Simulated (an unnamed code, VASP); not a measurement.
# LaRe in VASP and in the unnamed code

```
La Re
1.0
     3.58355    0.00000    0.00000
     0.00000    3.61939    0.00000
     0.00000    0.00000    3.58355
La Re
1 1
Direct
  0.00000 0.00000 0.00000
  0.50000 0.50000 0.50000
```

Change from the starting cell: strain e2 = +0.01, atoms carried along.

Alike in both runs: task single point; functional PBE; k mesh 10 × 10 × 10; occupations gaussian, width 0.05 eV; no spin polarisation.

```csv
,VASP,unnamed code
version,VASP 6.6.1,unnamed code
potentials or method,"VASP PAW PBE potentials, release 64 (La, Re)","scalar-relativistic, plane waves, PAW"
plane-wave cutoff (eV),520,420
valence electrons in the cell,18,26
```

|  | VASP | unnamed code | unnamed code less VASP |
| --- | --- | --- | --- |
| gap on the k mesh at the Fermi level (eV) | none | none | - |
| pressure (GPa) | -0.9 | -0.9 | +0.06 |
| traceless stress, the component that is largest in VASP (GPa) | -0.21 | -0.21 | +0.003 |

A gap of «none» marks a metal or a gap that the smearing closes. VASP's potentials hold 18 valence electrons a cell and the unnamed code's 26, so a difference there can come from the potentials and not from the codes.

Spin-orbit coupling is off throughout.

Run times:

- unnamed code: 2.4 s of wall time on 2 threads of an Arm Neoverse V2, started by `dft run input.yaml --threads 2 --pin off --max-ram 2662MiB --backend cpu --events-out ev --progress --plain --runs-dir out`.

Each run was timed once on a shared host, so it is rough. A time includes anything else that the run computed. The unnamed code was a development build. These times show the scale of the cost.
